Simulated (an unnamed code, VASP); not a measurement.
This is a calculation of GaN for VASP 6.6.1.

Contents of POSCAR:

```
GaN
1.0
    0.0000000000      2.2383759866      2.2383759866
    2.2383759866      0.0000000000      2.2383759866
    2.2383759866      2.2383759866      0.0000000000
Ga N
1 1
Direct
    0.0000000000      0.0000000000      0.0000000000
    0.2500000000      0.2500000000      0.2500000000
```

File INCAR.step1:

```
  PREC = Accurate
  ENCUT = 1080
  EDIFF = 1E-5
  ISMEAR = -1
  SIGMA = 0.05
  LREAL = False
  LASPH = True
  NELM = 120
  ALGO = Normal
  ISIF = 2
  LWAVE = True
  NBANDS = 16
  GGA = PE
  GGA_COMPAT = False
```

The input INCAR.step2:

```
  PREC = Accurate
  ENCUT = 1080
  EDIFF = 1E-6
  ISMEAR = -1
  SIGMA = 0.05
  LREAL = False
  LASPH = True
  NELM = 120
  ALGO = Normal
  ISIF = 2
  LWAVE = False
  LCHARG = True
  METAGGA = R2SCAN
  LHFCALC = True
  AEXX = 0.1
  LMIXTAU = True
  PRECFOCK = Normal
  LELF = True
  LVHAR = True
  NBANDS = 16
  ISTART = 1
  GGA_COMPAT = False
```

Contents of KPOINTS:

```
Automatic mesh
0
Gamma
  5 5 5
```

Potentials or basis: VASP PAW PBE potentials, release 64 (Ga_d, N_h).

Launch:

```bash
$ cat potpaw_PBE.64/Ga_d/POTCAR potpaw_PBE.64/N_h/POTCAR > POTCAR
$ cp INCAR.step1 INCAR
$ mpirun -np 1 vasp_std > vasp.out
$ cp INCAR.step2 INCAR
$ mpirun -np 1 vasp_std > vasp.out
```

Problem. Set up the same calculation for the unnamed code. Potentials there: unnamed-code PAW.

Solution. As run (the cutoff follows the program's own potentials):

The input input.yaml:

```yaml
crystal:
  lattice:
    - [0.0, 2.2383759866, 2.2383759866]
    - [2.2383759866, 0.0, 2.2383759866]
    - [2.2383759866, 2.2383759866, 0.0]
  atoms:
    - { symbol: Ga, position: [0.0, 0.0, 0.0] }
    - { symbol: "N", position: [0.25, 0.25, 0.25] }
hamiltonian:
  xc: r2scanh
  pseudopotentials: { kind: paw }
kpoints:
  mp_grid: { grid: [5, 5, 5] }
scf:
  occupations: { method: fermi_dirac, width: 0.05 }
output:
  forces: true
  stress: true
  eigenvalues: true
```

Potentials or basis: unnamed-code PAW.

Run with:

```console
$ dft run input.yaml --threads 2 --pin off --max-ram 5632MiB --backend cpu --events-out ev --progress --plain --runs-dir out
```

Both were run:

|  | VASP | unnamed code | unnamed code less VASP |
| --- | --- | --- | --- |
| gap on the k mesh at the Fermi level (eV) | 3.00 | 2.99 | -0.008 |
| least direct gap on the mesh (eV) | 3.00 | 2.99 | -0.008 |

VASP's potentials were made for PBE, not for r2SCANh. The functional is the same, so the differences come from potentials, cutoffs and numerics.

The k mesh is coarse, so the values compare programs but aren't converged. Noted on the unnamed code's run: odd divisions of the mesh miss points on the zone boundary, where band edges often lie, so the gap on the mesh can be too wide.

Run times:

|  | VASP | unnamed code |
| --- | --- | --- |
| wall time | not given | 9.1 s |
| run on | 1 core | 2 threads |
| processor | Intel Xeon 6975P-C (Granite Rapids) | Arm Neoverse V1 |
| launch command | `mpirun -np 1 vasp_std > vasp.out` | `dft run input.yaml --threads 2 --pin off --max-ram 5632MiB --backend cpu --events-out ev --progress --plain --runs-dir out` |

Each run was timed once on a shared host, so it is rough. A time includes anything else that the run computed. The unnamed code was a development build. These times show the scale of the cost.
